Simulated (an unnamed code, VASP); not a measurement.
KSc2Se6: VASP beside the unnamed code

POSCAR

```
KSc2Se6
1.0
    0.0000000000      5.5010050000      0.0000000000
    4.0171250000      0.0000000000      0.0000000000
    2.0085630000      2.7505030000    -10.7307110000
Sc K Se
2 1 6
Direct
    0.3212200000      0.8212200000      0.3575600000
    0.6787800000      0.1787800000      0.6424400000
    0.0000000000      0.0000000000      0.0000000000
    0.2264300000      0.2264300000      0.5471400000
    0.7735700000      0.7735700000      0.4528600000
    0.6388100000      0.3956800000      0.2086400000
    0.1525500000      0.3956800000      0.2086400000
    0.3611900000      0.6043200000      0.7913600000
    0.8474500000      0.6043200000      0.7913600000
```

Contents of INCAR.step1:

```
PREC = Accurate
ENCUT = 550
ISMEAR = -1
SIGMA = 0.1
LREAL = F
LASPH = T
NELM = 120
NBANDS = 44
GGA = PE
ALGO = Normal
EDIFF = 1E-5
LWAVE = T
LCHARG = F
GGA_COMPAT = F
```

INCAR.step2

```
PREC = Accurate
ENCUT = 550
EDIFF = 1E-6
ISMEAR = -1
SIGMA = 0.1
LREAL = F
LASPH = T
NELM = 120
ALGO = Normal
ISIF = 2
LWAVE = F
LCHARG = F
METAGGA = R2SCAN
LMIXTAU = T
NBANDS = 44
ISTART = 1
GGA_COMPAT = F
```

The input KPOINTS:

```
Automatic mesh
0
Gamma
  7 7 7
```

Input for the unnamed code:

```yaml
crystal:
  lattice:
    - [0.0, 5.501005, 0.0]
    - [4.017125, 0.0, 0.0]
    - [2.008563, 2.750503, -10.730711]
  atoms:
    - { symbol: Sc, position: [0.32122, 0.82122, 0.35756] }
    - { symbol: Sc, position: [0.67878, 0.17878, 0.64244] }
    - { symbol: K, position: [0.0, 0.0, 0.0] }
    - { symbol: Se, position: [0.22643, 0.22643, 0.54714] }
    - { symbol: Se, position: [0.77357, 0.77357, 0.45286] }
    - { symbol: Se, position: [0.63881, 0.39568, 0.20864] }
    - { symbol: Se, position: [0.15255, 0.39568, 0.20864] }
    - { symbol: Se, position: [0.36119, 0.60432, 0.79136] }
    - { symbol: Se, position: [0.84745, 0.60432, 0.79136] }
  symmetry: { tolerance: 0.0003 }
kpoints:
  mp_grid: { grid: [7, 7, 7], shift: [0, 0, 0] }
  band_path:
    path:
      - [0.0, 0.0, 0.0]
      - [0.0, 0.0, -0.5]
      - [0.0, 0.48248203, -0.25875898]
      - [0.0, 0.51751797, 0.25875898]
      - [0.0, 0.0, 0.0]
      - [0.53285013, 0.0, 0.26642507]
      - [0.46714987, 0.0, -0.26642507]
      - [0.0, 0.0, -0.5]
      - [0.0, 0.0, 0.0]
      - [0.0, 0.5, 0.0]
      - [0.5, 0.5, 0.25]
    npoints: 6
magnetization:
  spin_polarized: false
scf:
  occupations: { method: fermi_dirac }
  lower_state_search: "off"
  max_iter: 200
hamiltonian:
  pseudopotentials: { kind: paw }
  xc: r2scan
basis:
  ecutwfc: 500
  fft_grid_basis: typed
output:
  forces: true
  stress: true
  eigenvalues: true
  bader: true
  populations: true
  elf: true
  write_potential: true
  volumetric_format: npy
  dos:
    e_range: [-12, 8]
    de: 0.05
    projected: { site_lists: { K: [K], Sc: [Sc], Se: [Se] } }
checkpoint:
  read: saved_state
```

Alike in both runs: task single point; functional r2SCAN; k mesh 7 × 7 × 7; no spin polarisation.

|  | VASP | unnamed code |
| --- | --- | --- |
| version | VASP 6.6.1 | unnamed code |
| potentials or method | VASP PAW PBE potentials, release 64 (Sc_sv, K_sv, Se) | PAW plane waves |
| plane-wave cutoff (eV) | 550 | 500 |
| occupations | fermi-dirac, width 0.1 eV | fermi-dirac |
| valence electrons in the cell | 67 | 127 |

```tsv
	VASP	unnamed code	unnamed code less VASP
pressure (GPa)	-4.3	-4.5	-0.11
traceless stress, the component that is largest in VASP (GPa)	2.71	2.72	+0.010
rms of the force components (eV/Å)	0.468	0.474	+0.0060
```

VASP's potentials were made for PBE, not for r2SCAN. Atom by atom the forces differ by 0.007 eV/Å (rms over components). VASP's potentials hold 67 valence electrons a cell and the unnamed code's 127, so a difference there can come from the potentials and not from the codes.
